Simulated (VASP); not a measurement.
Write the native input for VASP 6.6.1 that does the following.

```
Task                               : single point
Functional                         : HSE06
Potentials or basis                : VASP PAW PBE potentials, release 64 (B, N)
Cutoff                             : 520 eV
k mesh                             : 1 × 1 × 1, shifted
Occupations                        : fermi-dirac, width 0.05 eV
Spin                               : no spin polarisation
Dipole correction                  : no
Grid for exact exchange (PRECFOCK) : Fast
Further INCAR settings             : LREAL = Auto; ALGO = Normal; EDIFF = 1e-06; NBANDS = 166; ISYM = 0
Share of exact exchange            : 0.25
Screening parameter                : 0.2079 1/Å
```

Crystal: BN.

```
B N
1.0
     7.21159    0.00000    0.00000
     0.00000    7.21159    0.00000
     0.00000    0.00000    7.21159
B N
32 32
Direct
  0.00000 0.00000 0.00000
  0.00000 0.00000 0.50000
  0.00000 0.50000 0.00000
  0.00000 0.50000 0.50000
  0.50000 0.00000 0.00000
  0.50000 0.00000 0.50000
  0.50000 0.50000 0.00000
  0.50000 0.50000 0.50000
  0.25000 0.25000 0.00000
  0.25000 0.25000 0.50000
  0.25000 0.75000 0.00000
  0.25000 0.75000 0.50000
  0.75000 0.25000 0.00000
  0.75000 0.25000 0.50000
  0.75000 0.75000 0.00000
  0.75000 0.75000 0.50000
  0.25000 0.00000 0.25000
  0.25000 0.00000 0.75000
  0.25000 0.50000 0.25000
  0.25000 0.50000 0.75000
  0.75000 0.00000 0.25000
  0.75000 0.00000 0.75000
  0.75000 0.50000 0.25000
  0.75000 0.50000 0.75000
  0.00000 0.25000 0.25000
  0.00000 0.25000 0.75000
  0.00000 0.75000 0.25000
  0.00000 0.75000 0.75000
  0.50000 0.25000 0.25000
  0.50000 0.25000 0.75000
  0.50000 0.75000 0.25000
  0.50000 0.75000 0.75000
  0.12500 0.12500 0.12500
  0.12500 0.12500 0.62500
  0.12500 0.62500 0.12500
  0.12500 0.62500 0.62500
  0.62500 0.12500 0.12500
  0.62500 0.12500 0.62500
  0.62500 0.62500 0.12500
  0.62500 0.62500 0.62500
  0.37500 0.37500 0.12500
  0.37500 0.37500 0.62500
  0.37500 0.87500 0.12500
  0.37500 0.87500 0.62500
  0.87500 0.37500 0.12500
  0.87500 0.37500 0.62500
  0.87500 0.87500 0.12500
  0.87500 0.87500 0.62500
  0.37500 0.12500 0.37500
  0.37500 0.12500 0.87500
  0.37500 0.62500 0.37500
  0.37500 0.62500 0.87500
  0.87500 0.12500 0.37500
  0.87500 0.12500 0.87500
  0.87500 0.62500 0.37500
  0.87500 0.62500 0.87500
  0.12500 0.37500 0.37500
  0.12500 0.37500 0.87500
  0.12500 0.87500 0.37500
  0.12500 0.87500 0.87500
  0.62500 0.37500 0.37500
  0.62500 0.37500 0.87500
  0.62500 0.87500 0.37500
  0.62500 0.87500 0.87500
```

The input as run:

POSCAR

```
BN
1.0
    7.2115910000      0.0000000000      0.0000000000
    0.0000000000      7.2115910000      0.0000000000
    0.0000000000      0.0000000000      7.2115910000
B N
32 32
Direct
    0.0000000000      0.0000000000      0.0000000000
    0.0000000000      0.0000000000      0.5000000000
    0.0000000000      0.5000000000      0.0000000000
    0.0000000000      0.5000000000      0.5000000000
    0.5000000000      0.0000000000      0.0000000000
    0.5000000000      0.0000000000      0.5000000000
    0.5000000000      0.5000000000      0.0000000000
    0.5000000000      0.5000000000      0.5000000000
    0.2500000000      0.2500000000      0.0000000000
    0.2500000000      0.2500000000      0.5000000000
    0.2500000000      0.7500000000      0.0000000000
    0.2500000000      0.7500000000      0.5000000000
    0.7500000000      0.2500000000      0.0000000000
    0.7500000000      0.2500000000      0.5000000000
    0.7500000000      0.7500000000      0.0000000000
    0.7500000000      0.7500000000      0.5000000000
    0.2500000000      0.0000000000      0.2500000000
    0.2500000000      0.0000000000      0.7500000000
    0.2500000000      0.5000000000      0.2500000000
    0.2500000000      0.5000000000      0.7500000000
    0.7500000000      0.0000000000      0.2500000000
    0.7500000000      0.0000000000      0.7500000000
    0.7500000000      0.5000000000      0.2500000000
    0.7500000000      0.5000000000      0.7500000000
    0.0000000000      0.2500000000      0.2500000000
    0.0000000000      0.2500000000      0.7500000000
    0.0000000000      0.7500000000      0.2500000000
    0.0000000000      0.7500000000      0.7500000000
    0.5000000000      0.2500000000      0.2500000000
    0.5000000000      0.2500000000      0.7500000000
    0.5000000000      0.7500000000      0.2500000000
    0.5000000000      0.7500000000      0.7500000000
    0.1250000000      0.1250000000      0.1250000000
    0.1250000000      0.1250000000      0.6250000000
    0.1250000000      0.6250000000      0.1250000000
    0.1250000000      0.6250000000      0.6250000000
    0.6250000000      0.1250000000      0.1250000000
    0.6250000000      0.1250000000      0.6250000000
    0.6250000000      0.6250000000      0.1250000000
    0.6250000000      0.6250000000      0.6250000000
    0.3750000000      0.3750000000      0.1250000000
    0.3750000000      0.3750000000      0.6250000000
    0.3750000000      0.8750000000      0.1250000000
    0.3750000000      0.8750000000      0.6250000000
    0.8750000000      0.3750000000      0.1250000000
    0.8750000000      0.3750000000      0.6250000000
    0.8750000000      0.8750000000      0.1250000000
    0.8750000000      0.8750000000      0.6250000000
    0.3750000000      0.1250000000      0.3750000000
    0.3750000000      0.1250000000      0.8750000000
    0.3750000000      0.6250000000      0.3750000000
    0.3750000000      0.6250000000      0.8750000000
    0.8750000000      0.1250000000      0.3750000000
    0.8750000000      0.1250000000      0.8750000000
    0.8750000000      0.6250000000      0.3750000000
    0.8750000000      0.6250000000      0.8750000000
    0.1250000000      0.3750000000      0.3750000000
    0.1250000000      0.3750000000      0.8750000000
    0.1250000000      0.8750000000      0.3750000000
    0.1250000000      0.8750000000      0.8750000000
    0.6250000000      0.3750000000      0.3750000000
    0.6250000000      0.3750000000      0.8750000000
    0.6250000000      0.8750000000      0.3750000000
    0.6250000000      0.8750000000      0.8750000000
```

INCAR.step1

```
PREC = Accurate
ENCUT = 520
EDIFF = 1E-5
ISMEAR = -1
SIGMA = 0.05
LREAL = Auto
LASPH = True
NELM = 100
ALGO = Normal
ISIF = 2
LWAVE = True
LCHARG = False
GGA = PE
ISYM = 0
NBANDS = 166
NCORE = 4
```

INCAR.step2

```
PREC = Accurate
ENCUT = 520
EDIFF = 1E-6
ISMEAR = -1
SIGMA = 0.05
LREAL = Auto
LASPH = True
NELM = 100
ALGO = Normal
ISIF = 2
LWAVE = False
LCHARG = False
GGA = PE
LHFCALC = True
HFSCREEN = 0.2079
PRECFOCK = Fast
ISTART = 1
ISYM = 0
NBANDS = 166
NCORE = 4
```

KPOINTS

```
Automatic mesh
0
Gamma
  1 1 1
  0.25 0.25 0.25
```

Potentials or basis: VASP PAW PBE potentials, release 64 (B, N).

Launch:

```bash
$ cat potpaw_PBE.64/B/POTCAR potpaw_PBE.64/N/POTCAR > POTCAR
$ cp INCAR.step1 INCAR
$ mpirun -np 4 vasp_std > vasp.out
$ cp INCAR.step2 INCAR
$ mpirun -np 4 vasp_std > vasp.out
```

Results of the run:

* Pressure: -2.7 GPa
* Band gap on the k mesh: 7.40 eV

Caveat: the PAW data sets were made with another functional, which shifts forces and pressure a little; a shifted mesh leaves out Γ, where band edges can lie.

Wall time 59 min on 4 MPI ranks on Intel(R) Xeon(R) Platinum 8488C (Sapphire Rapids), with other jobs on the host, peak memory 0.35 GiB a rank.
